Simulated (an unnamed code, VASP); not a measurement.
# Two plane-wave programs on Ge2S3

```
Ge S
1.0
     3.16022    1.82456    5.87249
    -3.16022    1.82456    5.87249
     0.00000   -3.64911    5.87249
Ge S
4 6
Direct
  0.84653 0.84653 0.84653
  0.65347 0.65347 0.65347
  0.15347 0.15347 0.15347
  0.34653 0.34653 0.34653
  0.06484 0.43516 0.75000
  0.75000 0.06484 0.43516
  0.43516 0.75000 0.06484
  0.93516 0.56484 0.25000
  0.25000 0.93516 0.56484
  0.56484 0.25000 0.93516
```

Alike in both runs: functional PBE; k mesh 6 × 6 × 6; occupations gaussian, width 0.1 eV; no spin polarisation.

The unnamed code relaxed the structure, and its values are those at the end. VASP's run is a single point on that final structure, the one shown.

```csv
,VASP,unnamed code
version,VASP 6.6.1,unnamed code
potentials or method,"VASP PAW PBE potentials, release 64 (Ge_d, S)","scalar-relativistic, plane waves, PAW"
plane-wave cutoff (eV),520,420
valence electrons in the cell,92,92
```

|  | VASP | unnamed code | unnamed code less VASP |
| --- | --- | --- | --- |
| gap on the k mesh at the Fermi level (eV) | none | none | - |
| pressure (GPa) | 0.0 | 0.0 | +0.04 |

A gap of «none» marks a metal or a gap that the smearing closes. With one functional, cell and mesh, what is left measures potentials, basis and numerics.

Run times:

- unnamed code: 159 s of wall time on 1 thread of an Arm Neoverse V1, started by `dft run input.yaml --threads 1 --pin off --max-ram 2560MiB --backend cpu --events-out ev --progress --plain --runs-dir out`.

Each run was timed once on a host shared with other jobs, which can slow it. The unnamed code's time covers its whole relaxation, of 7 steps. The unnamed code was a development build.
